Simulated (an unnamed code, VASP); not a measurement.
**Sb: VASP beside the unnamed code**

The input INCAR:

```
SYSTEM = Sb
ALGO     = Normal         ! electronic algorithm
EDIFF    = 1E-7           ! SCF threshold, eV
EDIFFG   = -0.04          ! ionic threshold
ENCUT    = 600            ! plane-wave cutoff, eV
GGA      = PS             ! functional
IBRION   = 2              ! ionic algorithm
ISIF     = 3              ! what is computed and relaxed
ISMEAR   = 0              ! smearing method
LASPH    = .True.         ! aspherical terms in the spheres
LCHARG   = .False.        ! write CHGCAR
LREAL    = .False.        ! projectors in reciprocal space
LWAVE    = .False.        ! write WAVECAR
NELM     = 100            ! most SCF steps
NSW      = 90             ! ionic steps
PREC     = Accurate       ! precision mode
SIGMA    = 0.1            ! smearing width, eV
```

KPOINTS

```
k-points
0
Gamma
  4 4 4
  0 0 0
```

Contents of POSCAR:

```
Sb
1.0
    6.2356387728      0.0000000000      0.0000000000
    0.0000000000      6.2356387728      0.0000000000
    0.0000000000      0.0000000000      6.2356387728
Sb
8
Direct
    0.5000000000      0.5000000000      0.5000000000
    0.0000000000      0.0000000000      0.0000000000
    0.2500000000      0.0000000000      0.5000000000
    0.5000000000      0.2500000000      0.0000000000
    0.5000000000      0.7500000000      0.0000000000
    0.7500000000      0.0000000000      0.5000000000
    0.0000000000      0.5000000000      0.7500000000
    0.0000000000      0.5000000000      0.2500000000
```

Input for the unnamed code:

```yaml
crystal:
  lattice:
    - [6.2356387728, 0.0, 0.0]
    - [0.0, 6.2356387728, 0.0]
    - [0.0, 0.0, 6.2356387728]
  atoms:
    - { symbol: Sb, position: [0.5, 0.5, 0.5] }
    - { symbol: Sb, position: [0.0, 0.0, 0.0] }
    - { symbol: Sb, position: [0.25, 0.0, 0.5] }
    - { symbol: Sb, position: [0.5, 0.25, 0.0] }
    - { symbol: Sb, position: [0.5, 0.75, 0.0] }
    - { symbol: Sb, position: [0.75, 0.0, 0.5] }
    - { symbol: Sb, position: [0.0, 0.5, 0.75] }
    - { symbol: Sb, position: [0.0, 0.5, 0.25] }
basis:
  ecutwfc: 420
kpoints:
  mp_grid: { grid: [4, 4, 4] }
hamiltonian:
  xc: pbesol
scf:
  occupations: { method: gaussian, width: 0.1 }
  lower_state_search: "off"
output:
  forces: true
  stress: true
  eigenvalues: true
relax:
  adjacent_minimum: "off"
  f_tol: 0.04
  max_steps: 70
  cell: { stress_tol: 0.4 }
```

Alike in both runs: task relaxation of cell and atoms; functional PBEsol; k mesh 4 × 4 × 4; occupations gaussian, width 0.1 eV; no spin polarisation.

```csv
,VASP,unnamed code
version,VASP 6.6.1,unnamed code
potentials or method,"VASP PAW PBE potentials, release 64 (Sb)","scalar-relativistic, plane waves, PAW"
plane-wave cutoff (eV),600,420
valence electrons in the cell,40,120
```

The unnamed code gave:

* gap on the k mesh at the Fermi level, each at its own relaxed structure (eV): none
* relaxed volume (Å³/atom): 26.83
* relaxed length of the cell vector where the two differ most in proportion (Å): 5.987

Q: Estimate VASP's values.

A: gap on the k mesh at the Fermi level, each at its own relaxed structure (eV): none; relaxed volume (Å³/atom): 26.68; relaxed length of the cell vector where the two differ most in proportion (Å): 5.976.

VASP's potentials were made for PBE, not for PBEsol. A gap of «none» marks a metal or a gap that the smearing closes. VASP's potentials hold 40 valence electrons a cell and the unnamed code's 120, so a difference there can come from the potentials and not from the codes.

Spin-orbit coupling is off throughout.
